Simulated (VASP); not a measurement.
# Cu in VASP: single point with PBEsol

Aim: the single point of Cu with PBEsol.

Everything below comes from runs of VASP 6.6.1. Logs are shortened: lines on timing, memory, paths and dates and some standing lists are left out, and cuts for length are marked.

## Step 1: The cell of the first run

The cell holds a slab with vacuum, 19 atoms: a = 10.830 Å, b = 5.105 Å, c = 15.553 Å, α = 90.00°, β = 90.00°, γ = 90.00°.

## Step 2: Single point, PBEsol

INCAR reads:

```
SYSTEM = Cu
ALGO = Normal
EDIFF = 1E-7
ENCUT = 520
GGA = PS
ISIF = 2
ISMEAR = -1
LASPH = .TRUE.
LCHARG = .FALSE.
LREAL = Auto
LWAVE = .FALSE.
NBANDS = 120
NELM = 60
PREC = Accurate
SIGMA = 0.05
```

KPOINTS reads:

```
k-points
0
G
  1 2 1
  0 0 0
```

POSCAR reads:

```
Cu
1.0
   10.8300000000      0.0000000000      0.0000000000
    0.0000000000      5.1053110000      0.0000000000
    0.0000000000      0.0000000000     15.5526550000
Cu
19
Direct
    0.0000000000      0.0000000000      0.0642977035
    0.3333333333      0.0000000000      0.0642977035
    0.6666666667      0.0000000000      0.0642977035
    0.0000000000      0.5000087164      0.0642977035
    0.3333333333      0.5000087164      0.0642977035
    0.6666666667      0.5000087164      0.0642977035
    0.1617266851      0.2674665657      0.1255541256
    0.4898522622      0.2405338284      0.1323761120
    0.8557433056      0.2197123740      0.1685692893
    0.1682363804      0.7640083043      0.1156908579
    0.5051892890      0.7670247709      0.1533307336
    0.8593167128      0.6667566383      0.1368962405
    0.0459741459     -0.0100091846      0.2304751182
    0.3030747922      0.0455016355      0.2106328469
    0.6792243767     -0.0409377607      0.2075979953
    0.0628162512      0.5164229956      0.2420808537
    0.3022160665      0.5272940277      0.2131083085
    0.6813665743      0.4383082637      0.2304429694
    0.8890027701      0.6976852145      0.2815403544
```

Potentials or basis: VASP PAW PBE potentials, release 64 (Cu).

Started as:

```
> cat potpaw_PBE.64/Cu/POTCAR > POTCAR
> mpirun -np 1 vasp_std > vasp.out
```

OUTCAR:

```text
SYSTEM = Cu
   EDIFF = 1E-7
   ENCUT = 520
   GGA = PS
   ISIF = 2
   ISMEAR = -1
   LASPH = .TRUE.
   LREAL = Auto
   NELM = 60
   PREC = Accurate

 ion  position               nearest neighbor table
   1  0.000  0.000  0.064-  10 2.33   7 2.42   9 2.52  12 2.55   4 2.55   4 2.55  13 2.63
   2  0.333  0.000  0.064-  10 2.30  14 2.31   8 2.35   7 2.50   5 2.55   5 2.55  11 2.61
   3  0.667  0.000  0.064-  15 2.24   8 2.51  11 2.53   6 2.55   6 2.55
   4  0.000  0.500  0.064-  12 2.08   7 2.32  10 2.40   1 2.55   1 2.55   9 2.67
   5  0.333  0.500  0.064-  17 2.34  10 2.38   8 2.40   7 2.40   2 2.55   2 2.55  11 2.69
   6  0.667  0.500  0.064-  12 2.52   3 2.55   3 2.55   8 2.56  18 2.61  11 2.61
   7  0.162  0.267  0.126-  14 2.32   4 2.32   5 2.40   1 2.42  17 2.43  16 2.46   2 2.50  13 2.50
                            10 2.54  10 2.58
   8  0.490  0.241  0.132-   2 2.35   5 2.40  11 2.44   3 2.51   6 2.56  14 2.56  11 2.71  15 2.76
                            18 2.77
   9  0.856  0.220  0.169-  12 2.34  18 2.40  15 2.41   1 2.52  13 2.56   4 2.67
  10  0.168  0.764  0.116-   2 2.30   1 2.33   5 2.38   4 2.40  17 2.42  13 2.50  14 2.53   7 2.54
                             7 2.58  16 2.60
  11  0.505  0.767  0.153-  15 2.29   8 2.44   3 2.53   2 2.61   6 2.61  17 2.68   5 2.69   8 2.71
                            14 2.76
  12  0.859  0.667  0.137-   4 2.08  19 2.28   9 2.34   6 2.52   1 2.55  18 2.68  15 2.69
  13  0.046  0.990  0.230-  19 2.40  16 2.43   7 2.50  10 2.50   9 2.56   1 2.63  16 2.70
  14  0.303  0.046  0.211-   2 2.31   7 2.32  17 2.46  10 2.53   8 2.56  17 2.65  11 2.76
  15  0.679  0.959  0.208-   3 2.24  11 2.29   9 2.41  18 2.47  18 2.68  12 2.69   8 2.76
  16  0.063  0.516  0.242-  19 2.19  13 2.43   7 2.46  10 2.60  17 2.63  13 2.70
  17  0.302  0.527  0.213-   5 2.34  10 2.42   7 2.43  14 2.46  16 2.63  14 2.65  11 2.68
  18  0.681  0.438  0.230-   9 2.40  15 2.47   6 2.61  12 2.68  15 2.68  19 2.73   8 2.77
  19  0.889  0.698  0.282-  16 2.19  12 2.28  13 2.40  18 2.73

  LATTYP: Found a simple orthorhombic cell.
 ALAT       =     5.1053110000
 B/A-ratio  =     2.1213203270
 C/A-ratio  =     3.0463677923

  Lattice vectors:

 A1 = (   0.0000000000,  -5.1053110000,   0.0000000000)
 A2 = (  10.8300000000,   0.0000000000,   0.0000000000)
 A3 = (   0.0000000000,   0.0000000000,  15.5526550000)

Analysis of symmetry for initial positions (statically):
=====================================================================
 Subroutine PRICEL returns:
 Original cell was already a primitive cell.

 Routine SETGRP: Setting up the symmetry group for a
 simple orthorhombic supercell.

 Subroutine GETGRP returns: Found  1 space group operations
 (whereof  1 operations were pure point group operations)
 out of a pool of  8 trial point group operations.

The static configuration has the point symmetry C_1 .

Analysis of symmetry for dynamics (positions and initial velocities):
=====================================================================
 Subroutine PRICEL returns:
 Original cell was already a primitive cell.

 Routine SETGRP: Setting up the symmetry group for a
 simple orthorhombic supercell.

 Subroutine GETGRP returns: Found  1 space group operations
 (whereof  1 operations were pure point group operations)
 out of a pool of  8 trial point group operations.

The dynamic configuration has the point symmetry C_1 .

 Subroutine INISYM returns: Found  1 space group operations
 (whereof  1 operations are pure point group operations),
 and found     1 'primitive' translations

----------------------------------------------------------------------------------------

                                     Primitive cell

  volume of cell :     859.9144

  direct lattice vectors                    reciprocal lattice vectors
    10.830000000  0.000000000  0.000000000     0.092336103  0.000000000  0.000000000
     0.000000000  5.105311000  0.000000000     0.000000000  0.195874453  0.000000000
     0.000000000  0.000000000 15.552655000     0.000000000  0.000000000  0.064297704

  length of vectors
    10.830000000  5.105311000 15.552655000     0.092336103  0.195874453  0.064297704

  position of ions in fractional coordinates (direct lattice)
     0.000000000  0.000000000  0.064297704
     0.333333333  0.000000000  0.064297704
     0.666666667  0.000000000  0.064297704
     0.000000000  0.500008716  0.064297704
     0.333333333  0.500008716  0.064297704
     0.666666667  0.500008716  0.064297704
[... 11 lines left out ...]
     0.681366574  0.438308264  0.230442969
     0.889002770  0.697685214  0.281540354

  ion indices of the primitive-cell ions
   primitive index   ion index
                 1           1
                 2           2
                 3           3
                 4           4
                 5           5
                 6           6
[... 11 lines left out ...]
                18          18
                19          19

----------------------------------------------------------------------------------------

 KPOINTS: k-points

Automatic generation of k-mesh.
 Grid dimensions read from file:
 generate k-points for:    1    2    1

 Generating k-lattice:

  Cartesian coordinates                     Fractional coordinates (reciprocal lattice)
     0.092336103  0.000000000  0.000000000     1.000000000  0.000000000  0.000000000
     0.000000000  0.097937227  0.000000000     0.000000000  0.500000000  0.000000000
     0.000000000  0.000000000  0.064297704     0.000000000  0.000000000  1.000000000

  Length of vectors
     0.092336103  0.097937227  0.064297704

  Shift w.r.t. Gamma in fractional coordinates (k-lattice)
     0.000000000  0.000000000  0.000000000

 Subroutine IBZKPT returns following result:
 ===========================================

 Found      2 irreducible k-points:

 Following reciprocal coordinates:
            Coordinates               Weight
  0.000000  0.000000  0.000000      1.000000
  0.000000  0.500000  0.000000      1.000000
   k-points           NKPTS =      2   k-points in BZ     NKDIM =      2   number of bands    NBANDS=    120
   number of dos      NEDOS =    301   number of ions     NIONS =     19
   total plane-waves  NPLWV = 403200
   dimension x,y,z NGX =    84 NGY =   40 NGZ =  120
   dimension x,y,z NGXF=   168 NGYF=   80 NGZF=  240
   ions per type =              19
   NGX,Y,Z   is equivalent  to a cutoff of  12.89, 13.03, 12.83 a.u.
   NGXF,Y,Z  is equivalent  to a cutoff of  25.79, 26.05, 25.65 a.u.
 SYSTEM =  Cu
   PREC   = accura    normal or accurate (medium, high low for compatibility)
   ISTART =      0    job   : 0-new  1-cont  2-samecut
   ICHARG =      2    charge: 1-file 2-atom 10-const
   ISPIN  =      1    spin polarized calculation?
   LNONCOLLINEAR =      F non collinear calculations
   LSORBIT =      F    spin-orbit coupling
   LASPH  =      T    aspherical Exc in radial PAW
   ENCUT  =  520.0 eV  38.22 Ry    6.18 a.u.  20.14  9.49 28.92*2*pi/ulx,y,z
   NELM   =     60;   NELMIN=  2; NELMDL= -5     # of ELM steps
   EDIFF  = 0.1E-06   stopping-criterion for ELM
   LREAL  =      T    real-space projection
   EDIFFG = 0.1E-05   stopping-criterion for IOM
   NSW    =      0    number of steps for IOM
   IBRION =     -1    ionic relax: 0-MD 1-quasi-New 2-CG
   NFREE  =      0    steps in history (QN), initial steepest desc. (CG)
   ISIF   =      2    stress and relaxation
   ISYM   =      2    0-nonsym 1-usesym 2-fastsym
   POTIM  = 0.5000    time-step for ionic-motion
   TEBEG  =    0.0;   TEEND  =   0.0 temperature during run
   PSTRESS=    0.0 pullay stress
   NELECT =     209.0000    total number of electrons
   NUPDOWN=      -1.0000    fix difference up-down
   EMIN   =  10.00;   EMAX   =-10.00  energy-range for DOS
   EFERMI =   0.00;   METHOD = LEGACY
   ISMEAR =    -1;   SIGMA  =   0.05  broadening in eV -4-tet -1-fermi 0-gaus
   EFERMI_NEDOS =   21; number of points for ismear=-14 and -15
   IALGO  =     38    algorithm
   IMIX   =      4    mixing-type and parameters
     AMIX     =   0.40;   BMIX     =  1.00
     AMIX_MAG =   1.60;   BMIX_MAG =  1.00
  volume/ion in A,a.u.               =      45.26       305.42
  Fermi-wavevector in a.u.,A,eV,Ry     =   1.021657  1.930652 14.201535  1.043783
  Thomas-Fermi vector in A             =   2.155294
   LORBIT       =      0    0 simple, 1 ext, 2 COOP (PROOUT), +10 PAW based schemes
   GGA     = PS    functional components
   LHFCALC =     F    Hartree Fock is set to
   AEXX    =    0.0000 exact exchange contribution
   IVDW    =     0    specifies the selected vdW correction
   LEPSILON=     F    determine dielectric tensor
   LRPA    =     F    only Hartree local field effects (RPA)
 non-spin polarized calculation
  energy-cutoff  :      520.00
  volume of cell :      859.91
 maximum number of plane-waves:     23191
 NGX is ok and might be reduce to    84

 number of electron     208.9999967 magnetization

 Free energy of the ion-electron system (eV)
  ---------------------------------------------------
  ext. energy  EPLUGINS =         0.00000000
  ---------------------------------------------------
  free energy    TOTEN  =       -65.31903490 eV

  energy without entropy =      -65.20249063  energy(sigma->0) =      -65.26076276

 E-fermi :  -1.1973     XC(G=0):  -4.5887

 val. band max:       -1.2053336413   @ k =   0.0000   0.5000   0.0000
 cond. band min:      -1.1707702264   @ k =   0.0000   0.5000   0.0000
 fundamental gap:      0.0345634149
 Fermi energy:        -1.1972817273

 k-point     1 :       0.0000    0.0000    0.0000
  band No.  band energies     occupation
      1      -9.3125      2.00000
      2      -8.0588      2.00000
      3      -7.8959      2.00000
      4      -6.3138      2.00000
      5      -6.1636      2.00000
      6      -6.1180      2.00000
[... 108 lines left out ...]
    115       1.0906      0.00000
    116       2.0348      0.00000

 k-point     2 :       0.0000    0.5000    0.0000
  band No.  band energies     occupation
      1      -7.9604      2.00000
      2      -7.9378      2.00000
      3      -6.9395      2.00000
      4      -6.8744      2.00000
      5      -6.7307      2.00000
      6      -6.6071      2.00000
[... 108 lines left out ...]
    115       1.9470      0.00000
    116       2.0103      0.00000
 [bands above 116 left out]

------------------------ aborting loop because EDIFF is reached ----------------------------------------

  FORCE on cell =-STRESS in cart. coord.  units (eV):
  Direction    XX          YY          ZZ          XY          YZ          ZX
  --------------------------------------------------------------------------------------
  -------------------------------------------------------------------------------------
  Total       -4.7749443    -17.9674063      3.7407694     -2.4633648      1.1114816     -2.2987250
  in kB       -8.8965924    -33.4765561      6.9697358     -4.5896980      2.0708931     -4.2829441
  external PRESSURE =     -11.8011376 kB  Pullay stress =       0.0000000 kB

 VOLUME and BASIS-vectors are now :
 -----------------------------------------------------------------------------
  energy-cutoff  :      520.00
  volume of cell :      859.91
      direct lattice vectors                 reciprocal lattice vectors
    10.830000000  0.000000000  0.000000000     0.092336103  0.000000000  0.000000000
     0.000000000  5.105311000  0.000000000     0.000000000  0.195874453  0.000000000
     0.000000000  0.000000000 15.552655000     0.000000000  0.000000000  0.064297704

 POSITION                                       TOTAL-FORCE (eV/Angst)
 -----------------------------------------------------------------------------------
      0.00000      0.00000      1.00000        -0.662398      0.112714      0.152523
      3.61000      0.00000      1.00000         0.420745     -0.187878     -0.875592
      7.22000      0.00000      1.00000         0.202376     -0.007967     -0.539672
      0.00000      2.55270      1.00000         1.318998     -1.011608     -1.433897
      3.61000      2.55270      1.00000         0.476894      0.234627     -0.566009
      7.22000      2.55270      1.00000         0.047473      0.112042      0.714091
[... 11 lines left out ...]
      7.37920      2.23770      3.58400        -0.006534      0.807339     -0.512133
      9.62790      3.56190      4.37870        -1.808724      0.487809      0.479721
 -----------------------------------------------------------------------------------
    total drift:                                0.003160      0.007010      0.003443

  FREE ENERGIE OF THE ION-ELECTRON SYSTEM (eV)
  ---------------------------------------------------
  free  energy   TOTEN  =       -65.3190348955 eV

  energy  without entropy=      -65.2024906342  energy(sigma->0) =      -65.26076276
```

Run time: 11 min. Hardware: 1 thread of AMD EPYC 7R13 (Zen 3), shared host; peak memory 0.76 GiB.

Results:

| Quantity | Value |
| --- | --- |
| Free energy | -65.3190 eV |
| Largest force | 3.297 eV/Å |
| Band gap on the k mesh | zero (an odd number of electrons rules out a gap without spin polarisation) |

Forces on the atoms (eV/Å):
```
Cu  -0.662  0.113  0.153
Cu   0.421 -0.188 -0.876
Cu   0.202 -0.008 -0.540
Cu   1.319 -1.012 -1.434
Cu   0.477  0.235 -0.566
Cu   0.047  0.112  0.714
Cu  -0.254 -0.152 -0.035
Cu   0.831  0.528  0.568
Cu   0.545 -0.536 -0.147
Cu  -0.312 -0.267  0.402
Cu  -0.955 -0.948 -0.447
Cu  -2.497  1.982  0.839
Cu   0.287  0.305 -0.281
Cu   0.213 -0.616  0.796
Cu   0.726 -0.377  1.289
Cu   1.219 -0.769 -0.865
Cu   0.209  0.302  0.463
Cu  -0.007  0.807 -0.512
Cu  -1.809  0.488  0.480
```

Levels at points of the mesh, in eV from the Fermi level:
```tsv
k point	band 102	band 103	band 104	band 105	band 106	band 107
(0.00, 0.00, 0.00)	-0.74	-0.71	-0.13	0.07	0.29	0.34
(0.00, 0.50, 0.00)	-1.27	-1.08	-0.16	-0.01	0.03	0.23
```

Caveat: the k points lie up to 0.62 Å⁻¹ apart, too coarse for converged energies and pressures of a metal; the atoms stand as in a frame of molecular dynamics; there is no dipole correction, which matters where the two faces differ; the PAW data sets were made with another functional, which shifts forces and pressure a little.

The gap in the log of VASP goes by the Fermi energy; the results here count the filled bands.